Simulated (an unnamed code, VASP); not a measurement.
Hf4S9 in VASP and in the unnamed code

```xyz
13
Lattice="3.6059 0.0000 -5.7704 3.6059 0.0000 5.7704 -3.6059 -6.2455 0.0000" Properties=species:S:1:pos:R:3 pbc="T T T"
Hf    3.6098   -0.0552   -0.3646
Hf    3.6162   -0.1194   -5.4613
Hf    1.7345   -3.1542   -0.0223
Hf    1.8383   -3.1534   -5.7621
S     3.5938   -2.2465   -1.5789
S    -0.0262   -2.0641   -1.3696
S     2.0925   -5.2242   -1.2979
S    -2.0609   -5.2254   -1.3228
S     5.1547   -1.1348    1.3762
S     2.0881   -1.1822    1.3694
S     3.5418   -3.8382    1.7693
S    -0.0261   -4.2928    1.3694
S     3.7119    0.5254   -3.1704
```

Alike in both runs: functional PBE; dispersion D3(BJ); k mesh 3 × 3 × 3; occupations gaussian, width 0.02 eV; no spin polarisation.

The unnamed code relaxed the structure, and its values are those at the end. VASP's run is a single point on that final structure, the one shown.

|  | VASP | unnamed code |
| --- | --- | --- |
| version | VASP 6.6.1 | unnamed code |
| potentials or method | VASP PAW PBE potentials, release 64 (Hf_pv, S) | scalar-relativistic, plane waves, PAW |
| plane-wave cutoff (eV) | 520 | 420 |
| valence electrons in the cell | 94 | 158 |

```csv
,VASP,unnamed code,unnamed code less VASP
gap on the k mesh at the Fermi level (eV),0.48,0.47,-0.010
least direct gap on the mesh (eV),0.60,0.59,-0.010
rms of the force components (eV/Å),0.038,0.006,-0.0322
```

VASP's potentials hold 94 valence electrons a cell and the unnamed code's 158, so a difference there can come from the potentials and not from the codes.

Spin-orbit coupling is off throughout.

Time and hardware:

- unnamed code: 144 s of wall time on 4 threads of an Intel Xeon 6975P-C (Granite Rapids), started by `dft run input.yaml --threads 4 --pin off --max-ram 10240MiB --backend cpu --events-out ev --progress --plain --runs-dir out`.

Each time is that of a single run on a shared host, so it is rough. The unnamed code's time covers its whole relaxation, of 28 steps. The unnamed code was a development build.
